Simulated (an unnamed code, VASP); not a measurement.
## FeO: VASP beside the unnamed code

INCAR

```
PREC = Accurate
ENCUT = 1340
EDIFF = 1E-6
ISMEAR = -1
SIGMA = 0.05
LREAL = F
LASPH = T
NELM = 200
ALGO = Normal
ISIF = 2
LWAVE = F
LCHARG = F
ISPIN = 2
MAGMOM = 3 0
LORBIT = 11
LMAXMIX = 4
GGA = PE
NBANDS = 22
GGA_COMPAT = F
```

File KPOINTS:

```
regular mesh
0
Gamma
  10 10 9
```

The input POSCAR:

```
FeO
1.0
    2.9598396803      0.0000000000      0.0000000000
   -1.4799198350      2.5632963579      0.0000000000
    0.0000000000      0.0000000000      2.8886568793
Fe O
1 1
Direct
    0.0000000000      0.0000000000      0.0000000000
    0.6666666667      0.3333333333      0.5000000000
```

The input input.yaml:

```yaml
crystal:
  lattice:
    - [2.9598396803, 0.0, 0.0]
    - [-1.479919835, 2.5632963579, 0.0]
    - [0.0, 0.0, 2.8886568793]
  atoms:
    - { symbol: Fe, position: [0.0, 0.0, 0.0], spin: 3.0 }
    - { symbol: O, position: [0.6666666667, 0.3333333333, 0.5] }
hamiltonian:
  xc: pbe
  pseudopotentials: { kind: paw }
magnetization:
  spin_polarized: true
kpoints:
  mp_grid: { grid: [10, 10, 9] }
scf:
  occupations: { method: fermi_dirac, width: 0.05 }
output:
  forces: true
  stress: true
  eigenvalues: true
```

Alike in both runs: task single point; functional PBE; k mesh 10 × 10 × 9; occupations fermi-dirac, width 0.05 eV; collinear spin.

```csv
,VASP,unnamed code
version,VASP 6.6.1,unnamed code
potentials or method,"VASP PAW PBE potentials, release 64 (Fe_sv, O_h)",unnamed-code PAW
plane-wave cutoff (eV),1340,420
valence electrons in the cell,22,22
```

VASP gave:

* gap on the k mesh at the Fermi level (eV): none
* pressure (GPa): -18.6
* traceless stress, the component that is largest in VASP (GPa): -4.79
* net moment per atom (μB): 2.00
* size of the moment on the site where the two differ most (μB): 0.26

What did the unnamed code give for the same quantities?

gap on the k mesh at the Fermi level (eV): none; pressure (GPa): -17.8; traceless stress, the component that is largest in VASP (GPa): -4.64; net moment per atom (μB): 2.00; size of the moment on the site where the two differ most (μB): 0.36.

Site moments also hang on the region over which each program counts them. A gap of «none» marks a metal or a gap that the smearing closes.

How long it took:

|  | VASP | unnamed code |
| --- | --- | --- |
| wall time | not given | 5.5 s |
| run on | 1 core | 1 thread |
| processor | Intel Xeon Platinum 8259CL (Skylake/Cascade Lake) | Intel Xeon at 2.3 GHz |
| launch command | `mpirun -np 1 vasp_std > vasp.out` | `dft run input.yaml --threads 1 --pin off --max-ram 3584MiB --backend cpu --events-out ev --progress --plain --runs-dir out` |

Each run was timed once on a host shared with other jobs, which can slow it. A run may also have computed things that aren't shown. The unnamed code was a development build. These times show the scale of the cost.
